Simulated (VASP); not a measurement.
NaF:

```
CELL_PARAMETERS angstrom
2.79349 0.00000 0.00000
0.00000 2.79349 0.00000
0.00000 0.00000 2.79349
ATOMIC_POSITIONS crystal
Na 0.00000 0.00000 0.00000
F 0.50000 0.50000 0.50000
```

Base run:

```yaml
Program: VASP 6.6.1
Functional: r2SCAN
Potentials_or_basis: VASP PAW PBE potentials, release 64 (Na_pv, F)
Cutoff: 660 eV
k_mesh: 6 × 6 × 6
Occupations: gaussian, width 0.01 eV
Spin: no spin polarisation
```

Its results: band gap on the k mesh 7.12 eV, indirect (least direct gap 7.46 eV); pressure -1.1 GPa.

Task: The run is repeated on the same cell with these changes: functional from r2SCAN to PBEsol; cutoff from 660 eV to 600 eV; k mesh from 6 × 6 × 6 to 4 × 4 × 4. What comes out?

Result: Band gap on the k mesh 5.98 eV, indirect (least direct gap 6.32 eV); pressure 1.3 GPa.

Several settings changed at once, so the effect can't be laid on one alone.

Caveats: some runs use coarse meshes; the PAW data sets were made with another functional, which shifts forces and pressure a little.

A k mesh can miss the band edges.

Wall-clock times with 2 atoms in the input: PBEsol single point, 3.9 s; r2SCAN single point, 28 s. They ran on one MPI rank of AMD EPYC 9R45 (Zen 5). Launch command: `mpirun -np 1 vasp_std > vasp.out`. This isn't a like-for-like benchmark. The hosts were shared with other jobs.
